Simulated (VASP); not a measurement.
A run of VASP 6.6.1 is set up as follows.

INCAR

```
PREC = Accurate
ENCUT = 520
EDIFF = 1E-8
ISMEAR = -1
SIGMA = 0.05
LREAL = False
LASPH = True
NELM = 150
ALGO = Normal
ISIF = 2
LWAVE = False
LCHARG = False
MAGMOM = 0 0 0
LORBIT = 11
LSORBIT = True
GGA_COMPAT = False
LORBMOM = True
LMAXMIX = 4
GGA = PE
LEFG = True
NBANDS = 25
```

KPOINTS

```
regular mesh
0
Gamma
  16 16 16
```

POSCAR

```
Ru
1.0
    0.0000000000      1.9054056433      1.9054056433
    1.9054056433      0.0000000000      1.9054056433
    1.9054056433      1.9054056433      0.0000000000
Ru
1
Direct
    0.0000000000      0.0000000000      0.0000000000
```

Potentials or basis: VASP PAW PBE potentials, release 64 (Ru_pv).

Launch:

```console
$ cat potpaw_PBE.64/Ru_pv/POTCAR > POTCAR
$ mpirun -np 1 vasp_ncl > vasp.out
```

**Question.** What does it give for the net moment?

**Answer.** 0.00 μB per cell.

**Question.** Estimate the pressure.

**Answer.** 0.2 GPa.

Moments on the atoms (μB; x, y, z):
```
Ru  0.00 0.00 0.00
```

The VASP run behind this took 72 s of wall time on one MPI rank of Intel Xeon Platinum 8488C (Sapphire Rapids). The host was shared with other jobs.
